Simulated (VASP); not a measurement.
A run of VASP 6.6.1 is set up as follows.

File POSCAR:

```
CdS
1.0
    3.8984400000      0.0000000000      0.0000000000
    0.0000000000      5.5114900000      0.0000000000
    0.0000000000      0.0000000000      3.8981000000
Cd S
2 2
Direct
    0.5000000000      0.5000000000      0.2430300000
    0.0000000000      0.0000000000      0.7569700000
    0.5000000000      0.0000000000      0.2551600000
    0.0000000000      0.5000000000      0.7448400000
```

The input INCAR.step1:

```
SYSTEM = CdS
PREC = Accurate ; ENCUT = 550
ISMEAR = 0 ; SIGMA = 0.01
LREAL = .False. ; LASPH = .True.
NELM = 120 ; NBANDS = 26
GGA = PE ; ALGO = Normal
EDIFF = 1E-5 ; LWAVE = .True.
LCHARG = .False. ; GGA_COMPAT = .False.
```

The input INCAR.step2:

```
SYSTEM = CdS
PREC = Accurate ; ENCUT = 550
EDIFF = 1E-6 ; ISMEAR = 0
SIGMA = 0.01 ; LREAL = .False.
LASPH = .True. ; NELM = 120
ALGO = Normal ; ISIF = 2
LWAVE = .False. ; LCHARG = .False.
METAGGA = R2SCAN ; LMIXTAU = .True.
NBANDS = 26 ; ISTART = 1
GGA_COMPAT = .False.
```

File KPOINTS:

```
regular mesh
0
Gamma
  5 4 5
  0 0 0
```

Potentials or basis: VASP PAW PBE potentials, release 64 (Cd, S).

Command:

```console
$ cat potpaw_PBE.64/Cd/POTCAR potpaw_PBE.64/S/POTCAR > POTCAR
$ cp INCAR.step1 INCAR
$ mpirun -np 1 vasp_std > vasp.out
$ cp INCAR.step2 INCAR
$ mpirun -np 1 vasp_std > vasp.out
```

Question: Estimate the pressure.

Answer: -2.0 GPa.

Question: Estimate the band gap on the k mesh.

Answer: 0.72 eV.

Stress tensor (GPa, compression positive):
```
-1.98  0.00  0.00
 0.00 -2.15  0.00
 0.00  0.00 -2.00
```

Caveat: semilocal functionals underestimate gaps, and a narrow one can read as zero; the PAW data sets were made with another functional, which shifts forces and pressure a little. A k mesh can miss the band edges.

The r2SCAN single point behind this (4 atoms in its input) needed 3.1 min on one MPI rank of Intel Xeon Platinum 8375C (Ice Lake). The host was shared with other jobs, which can slow a run.
